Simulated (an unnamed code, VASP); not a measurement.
**Two plane-wave programs on BN**

```
CELL_PARAMETERS angstrom
2.77919 0.00000 0.00000
-1.38960 2.16833 0.00000
0.00000 0.00000 7.03410
ATOMIC_POSITIONS crystal
B 0.33333 0.66667 0.25000
B 0.66667 0.33333 0.75000
N 0.33333 0.66667 0.75000
N 0.66667 0.33333 0.25000
```

Change from the starting cell: normal strain along x +0.1100, normal strain along z +0.0000.

Alike in both runs: task relaxation of the atoms; functional PBEsol; k mesh 12 × 12 × 4; occupations gaussian, width 0.05 eV; no spin polarisation.

|  | VASP | unnamed code |
| --- | --- | --- |
| version | VASP 6.6.1 | unnamed code |
| potentials or method | VASP PAW PBE potentials, release 64 (B, N) | scalar-relativistic, plane waves, PAW |
| plane-wave cutoff (eV) | 520 | 520 |
| valence electrons in the cell | 16 | 16 |

The unnamed code gave:

- gap on the k mesh at the Fermi level, each at its own relaxed structure (eV): 3.75

**Question.** What did VASP give for the same quantities?

**Answer.** gap on the k mesh at the Fermi level, each at its own relaxed structure (eV): 3.68.

VASP's potentials were made for PBE, not for PBEsol, and the unnamed code warns of the same on its side. The unnamed code's warnings: stress scf threshold loose.

Time and hardware:

|  | VASP | unnamed code |
| --- | --- | --- |
| wall time | not given | 5.8 s |
| run on | 1 core | 1 thread |
| processor | Intel Xeon 8259CL | AMD EPYC 9R45 (Zen 5) |
| launch command | `mpirun -np 1 vasp_std > vasp.out` | `dft run input.yaml --threads 1 --pin off --max-ram 2048MiB --backend cpu --events-out ev --progress --plain --runs-dir out` |

Each run was timed once on a shared host, so it is rough. The unnamed code's time covers its whole relaxation, of 4 steps. The unnamed code was a development build.
